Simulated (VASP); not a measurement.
# BN (P6_3/mmc) in VASP: relaxation of cell and atoms with PBEsol

Aim: the relaxation of cell and atoms of BN with PBEsol.

Program: VASP 6.6.1. These are calculated values, not measurements. Logs are shortened: lines on timing, memory, paths and dates and some standing lists are left out, and cuts for length are marked.

## Step 1: The cell of the first run

It takes space group P6_3/mmc (No. 194, hexagonal). Conventional cell: a = 2.498 Å, b = 2.498 Å, c = 6.636 Å, α = 90.00°, β = 90.00°, γ = 120.00°. B (site symmetry -6m2) has 3 N at 1.44 Å within 1.9 Å. N (site symmetry -6m2) has 3 B at 1.44 Å within 1.9 Å.

## Step 2: Relaxation of cell and atoms, PBEsol

Contents of INCAR:

```
ALGO = Normal ; EDIFF = 1E-7
EDIFFG = -0.002 ; ENCUT = 1330
GGA = PS ; GGA_COMPAT = False
IBRION = 2 ; ISIF = 3
ISMEAR = -1 ; LASPH = True
LCHARG = False ; LREAL = False
LWAVE = False ; NELM = 120
NELMIN = 4 ; NSW = 100
PREC = Accurate ; SIGMA = 0.1
```

Contents of KPOINTS:

```
k-points
0
Gamma
  16 16 6
```

Contents of POSCAR:

```
BN
1.0
    2.4982400000      0.0000000000      0.0000000000
   -1.2491200000      2.1635393048      0.0000000000
    0.0000000000      0.0000000000      6.6357000000
B N
2 2
Direct
    0.3333333333      0.6666666667      0.2500000000
    0.6666666667      0.3333333333      0.7500000000
    0.3333333333      0.6666666667      0.7500000000
    0.6666666667      0.3333333333      0.2500000000
```

Potentials or basis: VASP PAW PBE potentials, release 64 (B_h, N_h).

On the command line:

```
> cat potpaw_PBE.64/B_h/POTCAR potpaw_PBE.64/N_h/POTCAR > POTCAR
> mpirun -np 1 vasp_std > vasp.out
```

OUTCAR:

```text
EDIFF = 1E-7
   EDIFFG = -0.002
   ENCUT = 1330
   GGA = PS
   IBRION = 2
   ISIF = 3
   ISMEAR = -1
   LASPH = True
   LREAL = False
   NELM = 120
   NELMIN = 4
   NSW = 100
   PREC = Accurate

 ion  position               nearest neighbor table
   1  0.333  0.667  0.250-   4 1.44   4 1.44   4 1.44
   2  0.667  0.333  0.750-   3 1.44   3 1.44   3 1.44
   3  0.333  0.667  0.750-   2 1.44   2 1.44   2 1.44
   4  0.667  0.333  0.250-   1 1.44   1 1.44   1 1.44

  LATTYP: Found a hexagonal cell.
 ALAT       =     2.4982400000
 C/A-ratio  =     2.6561499296

  Lattice vectors:

 A1 = (   2.4982400000,   0.0000000000,   0.0000000000)
 A2 = (  -1.2491200000,   2.1635393048,   0.0000000000)
 A3 = (   0.0000000000,   0.0000000000,   6.6357000000)

Analysis of symmetry for initial positions (statically):
=====================================================================
 Subroutine PRICEL returns:
 Original cell was already a primitive cell.

 Routine SETGRP: Setting up the symmetry group for a
 hexagonal supercell.

 Subroutine GETGRP returns: Found 24 space group operations
 (whereof 12 operations were pure point group operations)
 out of a pool of 24 trial point group operations.

The static configuration has the point symmetry D_3d.
 The point group associated with its full space group is D_6h.

Analysis of symmetry for dynamics (positions and initial velocities):
=====================================================================
 Subroutine PRICEL returns:
 Original cell was already a primitive cell.

 Routine SETGRP: Setting up the symmetry group for a
 hexagonal supercell.

 Subroutine GETGRP returns: Found 24 space group operations
 (whereof 12 operations were pure point group operations)
 out of a pool of 24 trial point group operations.

The dynamic configuration has the point symmetry D_3d.
 The point group associated with its full space group is D_6h.

 Subroutine INISYM returns: Found 24 space group operations
 (whereof 12 operations are pure point group operations),
 and found     1 'primitive' translations

----------------------------------------------------------------------------------------

                                     Primitive cell

  volume of cell :      35.8662

  direct lattice vectors                    reciprocal lattice vectors
     2.498240000  0.000000000  0.000000000     0.400281798  0.231102804  0.000000000
    -1.249120000  2.163539305  0.000000000     0.000000000  0.462205608  0.000000000
     0.000000000  0.000000000  6.635700000     0.000000000  0.000000000  0.150700002

  length of vectors
     2.498240000  2.498240000  6.635700000     0.462205608  0.462205608  0.150700002

  position of ions in fractional coordinates (direct lattice)
     0.333333333  0.666666667  0.250000000
     0.666666667  0.333333333  0.750000000
     0.333333333  0.666666667  0.750000000
     0.666666667  0.333333333  0.250000000

  ion indices of the primitive-cell ions
   primitive index   ion index
                 1           1
                 2           2
                 3           3
                 4           4

----------------------------------------------------------------------------------------

 KPOINTS: k-points

Automatic generation of k-mesh.
 Grid dimensions read from file:
 generate k-points for:   16   16    6

 Generating k-lattice:

  Cartesian coordinates                     Fractional coordinates (reciprocal lattice)
     0.025017612  0.014443925  0.000000000     0.062500000 -0.000000000  0.000000000
     0.000000000  0.028887851  0.000000000     0.000000000  0.062500000  0.000000000
     0.000000000  0.000000000  0.025116667     0.000000000  0.000000000  0.166666667

  Length of vectors
     0.028887851  0.028887851  0.025116667

  Shift w.r.t. Gamma in fractional coordinates (k-lattice)
     0.000000000  0.000000000  0.000000000

 Subroutine IBZKPT returns following result:
 ===========================================

 Found    120 irreducible k-points:

 Following reciprocal coordinates:
            Coordinates               Weight
  0.000000  0.000000  0.000000      1.000000
  0.062500  0.000000  0.000000      6.000000
  0.125000  0.000000  0.000000      6.000000
  0.187500  0.000000  0.000000      6.000000
  0.250000  0.000000  0.000000      6.000000
  0.312500  0.000000  0.000000      6.000000
[... 16 lines left out ...]
  0.187500  0.187500  0.000000      6.000000
  0.250000  0.187500  0.000000     12.000000
 [... further k-points ...]
   k-points           NKPTS =    120   k-points in BZ     NKDIM =    120   number of bands    NBANDS=     12
   number of dos      NEDOS =    301   number of ions     NIONS =      4
   total plane-waves  NPLWV =  72000
   dimension x,y,z NGX =    30 NGY =   30 NGZ =   80
   dimension x,y,z NGXF=    60 NGYF=   60 NGZF=  160
   ions per type =               2   2
   NGX,Y,Z   is equivalent  to a cutoff of  19.96, 19.96, 20.04 a.u.
   NGXF,Y,Z  is equivalent  to a cutoff of  39.93, 39.93, 40.09 a.u.
 SYSTEM =  unknown system
   PREC   = accura    normal or accurate (medium, high low for compatibility)
   ISTART =      0    job   : 0-new  1-cont  2-samecut
   ICHARG =      2    charge: 1-file 2-atom 10-const
   ISPIN  =      1    spin polarized calculation?
   LNONCOLLINEAR =      F non collinear calculations
   LSORBIT =      F    spin-orbit coupling
   LASPH  =      T    aspherical Exc in radial PAW
   ENCUT  = 1330.0 eV  97.75 Ry    9.89 a.u.   7.43  7.43 19.73*2*pi/ulx,y,z
   NELM   =    120;   NELMIN=  4; NELMDL= -5     # of ELM steps
   EDIFF  = 0.1E-06   stopping-criterion for ELM
   LREAL  =      F    real-space projection
   EDIFFG = -.2E-02   stopping-criterion for IOM
   NSW    =    100    number of steps for IOM
   IBRION =      2    ionic relax: 0-MD 1-quasi-New 2-CG
   NFREE  =      1    steps in history (QN), initial steepest desc. (CG)
   ISIF   =      3    stress and relaxation
   ISYM   =      2    0-nonsym 1-usesym 2-fastsym
   POTIM  = 0.5000    time-step for ionic-motion
   TEBEG  =    0.0;   TEEND  =   0.0 temperature during run
   PSTRESS=    0.0 pullay stress
   NELECT =      16.0000    total number of electrons
   NUPDOWN=      -1.0000    fix difference up-down
   EMIN   =  10.00;   EMAX   =-10.00  energy-range for DOS
   EFERMI =   0.00;   METHOD = LEGACY
   ISMEAR =    -1;   SIGMA  =   0.10  broadening in eV -4-tet -1-fermi 0-gaus
   EFERMI_NEDOS =   21; number of points for ismear=-14 and -15
   IALGO  =     38    algorithm
   IMIX   =      4    mixing-type and parameters
     AMIX     =   0.40;   BMIX     =  1.00
     AMIX_MAG =   1.60;   BMIX_MAG =  1.00
  volume/ion in A,a.u.               =       8.97        60.51
  Fermi-wavevector in a.u.,A,eV,Ry     =   1.250891  2.363842 21.289433  1.564729
  Thomas-Fermi vector in A             =   2.384864
   LORBIT       =      0    0 simple, 1 ext, 2 COOP (PROOUT), +10 PAW based schemes
   GGA     = PS    functional components
   LHFCALC =     F    Hartree Fock is set to
   AEXX    =    0.0000 exact exchange contribution
   IVDW    =     0    specifies the selected vdW correction
   LEPSILON=     F    determine dielectric tensor
   LRPA    =     F    only Hartree local field effects (RPA)
 conjugate gradient relaxation of ions
 non-spin polarized calculation
  energy-cutoff  :     1330.00
  volume of cell :       35.87
 maximum number of plane-waves:      3988
 NGX is ok and might be reduce to    30

--------------------------------------- Ionic step        1  -------------------------------------------

 number of electron      16.0000000 magnetization

 Free energy of the ion-electron system (eV)
  ---------------------------------------------------
  ext. energy  EPLUGINS =         0.00000000
  ---------------------------------------------------
  free energy    TOTEN  =       -36.62280867 eV

  energy without entropy =      -36.62280867  energy(sigma->0) =      -36.62280867

------------------------ aborting loop because EDIFF is reached ----------------------------------------

  FORCE on cell =-STRESS in cart. coord.  units (eV):
  Direction    XX          YY          ZZ          XY          YZ          ZX
  --------------------------------------------------------------------------------------
  -------------------------------------------------------------------------------------
  Total        0.6335380      0.6335380      0.1701597      0.0000000      0.0000000      0.0000000
  in kB       28.3007267     28.3007267      7.6011902      0.0000000      0.0000000      0.0000000
  external PRESSURE =      21.4008812 kB  Pullay stress =       0.0000000 kB
[... 95 lines left out ...]
  FREE ENERGIE OF THE ION-ELECTRON SYSTEM (eV)
  ---------------------------------------------------
  free  energy   TOTEN  =       -36.6245599165 eV

  energy  without entropy=      -36.6245599162  energy(sigma->0) =      -36.62455992

[... ionic steps 4 to 7 ...]

--------------------------------------- Ionic step        8  -------------------------------------------

 number of electron      16.0000000 magnetization

------------------------ aborting loop because EDIFF is reached ----------------------------------------
[... 71 lines left out ...]
--------------------------------------- Ionic step       10  -------------------------------------------

 number of electron      16.0000000 magnetization

 Free energy of the ion-electron system (eV)
  ---------------------------------------------------
  ext. energy  EPLUGINS =         0.00000000
  ---------------------------------------------------
  free energy    TOTEN  =       -36.62774845 eV

  energy without entropy =      -36.62774845  energy(sigma->0) =      -36.62774845

 E-fermi :   5.0664     XC(G=0): -10.0944

 val. band max:        2.9488028304   @ k =   0.3125   0.3125   0.0000
 cond. band min:       7.1631846222   @ k =   0.5000   0.0000   0.0000
 fundamental gap:      4.2143817918
 Fermi energy:         5.0663741234

 k-point     1 :       0.0000    0.0000    0.0000
  band No.  band energies     occupation
      1     -14.7986      2.00000
      2     -14.5809      2.00000
      3      -3.1892      2.00000
      4      -1.4243      2.00000
      5       1.6074      2.00000
      6       1.6074      2.00000
      7       1.6316      2.00000
      8       1.6316      2.00000
      9       7.7464      0.00000
     10      12.5873      0.00000
     11      14.4417      0.00000
     12      14.4417      0.00000
[... 331 lines left out ...]
 k-point    24 :       0.2500    0.1875    0.0000
  band No.  band energies     occupation
      1     -12.2975      2.00000
      2     -12.1633      2.00000
      3      -4.1444      2.00000
      4      -4.1159      2.00000
      5      -2.1665      2.00000
      6      -2.1239      2.00000
      7       0.3842      2.00000
      8       1.6731      2.00000
      9       9.3484      0.00000
     10       9.6865      0.00000
     11      11.9447      0.00000
     12      15.5164      0.00000

 [... further k-points ...]

------------------------ aborting loop because EDIFF is reached ----------------------------------------

  FORCE on cell =-STRESS in cart. coord.  units (eV):
  Direction    XX          YY          ZZ          XY          YZ          ZX
  --------------------------------------------------------------------------------------
  -------------------------------------------------------------------------------------
  Total        0.0005665      0.0005665      0.0014336     -0.0000000     -0.0000000      0.0000000
  in kB        0.0241092      0.0241092      0.0610180     -0.0000000     -0.0000000      0.0000000
  external PRESSURE =       0.0364122 kB  Pullay stress =       0.0000000 kB
[... 19 lines left out ...]
  FREE ENERGIE OF THE ION-ELECTRON SYSTEM (eV)
  ---------------------------------------------------
  free  energy   TOTEN  =       -36.6277484470 eV

  energy  without entropy=      -36.6277484468  energy(sigma->0) =      -36.62774845

 reached required accuracy - stopping structural energy minimisation
```

Run time: 8.7 min. Hardware: 1 thread of Intel Xeon 6975P-C (Granite Rapids), shared host; peak memory 0.4 GiB.

What came out:

- Free energy: -36.6277 eV
- Relaxed volume: 9.41 Å³/atom
- Relaxed cell: a = 2.505 Å, b = 2.505 Å, c = 6.930 Å, α = 90.00°, β = 90.00°, γ = 120.00°
- Space group after relaxing (to 0.1 Å): P6_3/mmc (No. 194)
- Energy gained by relaxing: 1.2 meV/atom
- Ionic steps: 10
- Pressure after relaxing: 0.0 GPa
- Band gap on the k mesh: 4.21 eV (least direct gap 4.64 eV)

The path:
| step | energy change (eV) | largest force (eV/Å) | pressure (GPa) | volume (Å³) |
| --- | --- | --- | --- | --- |
| 1 | 0.0000 | 0.0000 | 2.14 | 35.87 |
| 2 | 0.0042 | 0.0000 | -3.33 | 36.49 |
| 3 | -0.0018 | 0.0000 | 0.18 | 36.09 |
| 4 | -0.0020 | 0.0000 | 0.15 | 36.15 |
| 5 | -0.0028 | 0.0000 | 0.12 | 36.35 |
| 6 | -0.0040 | 0.0000 | 0.05 | 36.74 |
| 7 | -0.0049 | 0.0000 | -0.05 | 37.53 |
| 8 | -0.0049 | 0.0000 | -0.07 | 37.65 |
| 9 | -0.0045 | 0.0000 | 0.91 | 37.55 |
| 10 | -0.0049 | 0.0000 | 0.00 | 37.64 |

Final structure:
```
B N
1.0
     2.50454    0.00000    0.00000
    -1.25227    2.16900    0.00000
     0.00000    0.00000    6.92956
B N
2 2
Cartesian
  0.0000 1.4460 1.7324
  1.2523 0.7230 5.1972
  0.0000 1.4460 5.1972
  1.2523 0.7230 1.7324
```

Caveat: the PAW data sets were made with another functional, which shifts forces and pressure a little; this functional lacks dispersion, which binds layers or chains, so the pressure and a relaxed spacing across them are unreliable.
